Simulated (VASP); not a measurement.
Write the native input for VASP 6.6.1 that does the following.

```yaml
Task: single point
Functional: PBE
Potentials_or_basis: VASP PAW PBE potentials, release 64 (Cd, Se, S)
Cutoff: 520 eV
k_mesh: 4 × 4 × 4
Occupations: gaussian, width 0.1 eV
Spin: no spin polarisation
Dipole_correction: no
Further_INCAR_settings: ALGO = Normal; EDIFF = 1e-06; NBANDS = 46
```

The structure of Cd4SeS3 lies in POSCAR:

```
Cd4SeS3
1.0
   -2.8998242300      2.8998242300      5.7996484700
    2.8998242300     -2.8998242300      5.7996484700
    2.8998242300      2.8998242300     -5.7996484700
Cd Se S
4 1 3
Direct
    0.8750000000      0.3750000000      0.0000000000
    0.3750000000      0.8750000000      0.0000000000
    0.1250000000      0.1250000000      0.5000000000
    0.6250000000      0.6250000000      0.5000000000
    0.5000000000      0.5000000000      0.0000000000
    0.7500000000      0.2500000000      0.5000000000
    0.2500000000      0.7500000000      0.5000000000
    0.0000000000      0.0000000000      0.0000000000
```

These files were run (other wordings do the same):

INCAR

```
PREC = Accurate ; ENCUT = 520
EDIFF = 1E-6 ; ISMEAR = 0
SIGMA = 0.1 ; LREAL = False
LASPH = True ; NELM = 80
ALGO = Normal ; ISIF = 2
LWAVE = False ; LCHARG = False
GGA = PE ; NBANDS = 46
```

KPOINTS

```
regular mesh
0
Gamma
  4 4 4
```

Potentials or basis: VASP PAW PBE potentials, release 64 (Cd, Se, S).

Command:

```console
$ cat potpaw_PBE.64/Cd/POTCAR potpaw_PBE.64/Se/POTCAR potpaw_PBE.64/S/POTCAR > POTCAR
$ mpirun -np 1 vasp_std > vasp.out
```

Results of the run:

* Pressure: 6.9 GPa
* Largest force: 0.717 eV/Å
* Band gap on the k mesh: 1.12 eV

Caveat: the cell stands under pressure.

Wall time 4.8 min on 1 thread of Intel(R) Xeon(R) Platinum 8488C (Sapphire Rapids), with other jobs on the host, peak memory 0.43 GiB.
